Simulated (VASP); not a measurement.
**InSb (rocksalt type): single point with PBEsol**

Crystal: InSb (rocksalt type).

```
In Sb
1.0
     0.00000    2.89209    2.89209
     2.89209    0.00000    2.89209
     2.89209    2.89209    0.00000
In Sb
1 1
Direct
  0.00000 0.00000 0.00000
  0.50000 0.50000 0.50000
```

```
Program             : VASP 6.6.1
Task                : single point
Functional          : PBEsol
Potentials or basis : VASP PAW PBE potentials, release 64 (In_d, Sb)
Cutoff              : 520 eV
k mesh              : 12 × 12 × 12
Occupations         : fermi-dirac, width 0.1 eV
Spin                : no spin polarisation
```

```
Pressure               : 10.0 GPa
Band gap on the k mesh : zero (bands 9 and 10 overlap by 3.46 eV)
```

Levels at points of the mesh, in eV from the Fermi level:
```csv
k point,band 7,band 8,band 9,band 10,band 11,band 12
"(0.00, 0.00, 0.00)",-0.09,-0.09,-0.09,0.92,6.29,6.29
"(0.50, 0.00, 0.00)",-7.38,0.45,0.45,2.37,2.44,2.44
"(0.50, 0.50, 0.00)",-5.51,-3.23,-2.69,-2.69,2.87,9.53
```

Run time: 25 s on 1 thread of AMD EPYC 9R45 96-Core Processor (Zen 5), with other jobs on the host, peak memory 0.18 GiB.

Caveat: the cell stands under pressure; the PAW data sets were made with another functional, which shifts forces and pressure a little; spin-orbit coupling is left out, which moves the levels of the heavy elements.
